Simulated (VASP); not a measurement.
Set up this calculation in VASP 6.6.1, as the native input.

```yaml
Task: single point
Functional: LDA
Potentials_or_basis: VASP PAW LDA potentials, release 64 (Si, C)
Cutoff: 520 eV
k_mesh: 6 × 6 × 1
Occupations: gaussian, width 0.04 eV
Spin: no spin polarisation
Dipole_correction: yes
Further_INCAR_settings: ALGO = Normal; EDIFF = 1e-06; NBANDS = 26; NELMDL = -8
```

The structure of SiC lies in POSCAR:

```
SiC
1.0
    0.0000000281      6.1897165660      0.0000000000
   -5.3604518025     -3.0948582586      0.0000000000
    0.0000000000      0.0000000000     20.9000000000
Si C
4 4
Direct
    0.1666666667      0.3333333333      0.6445784670
    0.1646468225      0.8314630966      0.6445418058
    0.6653637006      0.3327483153      0.6456692357
    0.6648167199      0.8334782901      0.6445764250
    0.3320368538      0.1648116491      0.6460852409
    0.3320542047      0.6661013705      0.6458649572
    0.8333175699      0.1673766170      0.6461184695
    0.8307511455      0.6660659110      0.6460901764
```

One way to write it, as run:

INCAR

```
ALGO = Normal
DIPOL = 0.5 0.5 0.645
EDIFF = 1E-6
ENCUT = 520
GGA = CA
GGA_COMPAT = False
IDIPOL = 3
ISIF = 2
ISMEAR = 0
LASPH = True
LCHARG = True
LDIPOL = True
LELF = True
LREAL = False
LVACPOTAV = True
LVHAR = True
LWAVE = False
NBANDS = 26
NELM = 120
NELMDL = -8
PREC = Accurate
SIGMA = 0.04
```

KPOINTS

```
k-points
0
Gamma
  6 6 1
```

Potentials or basis: VASP PAW LDA potentials, release 64 (Si, C).

The run is started by

```console
$ cat potpaw_LDA.64/Si/POTCAR potpaw_LDA.64/C/POTCAR > POTCAR
$ mpirun -np 1 vasp_std > vasp.out
```

Results of the run:

```json
{"Largest force": "0.247 eV/Å", "Band gap on the k mesh": "2.45 eV"}
```

Run time: 8.5 min on 1 thread of Oxide Virtual Turin-like Processor, on a shared host, peak memory 0.67 GiB.
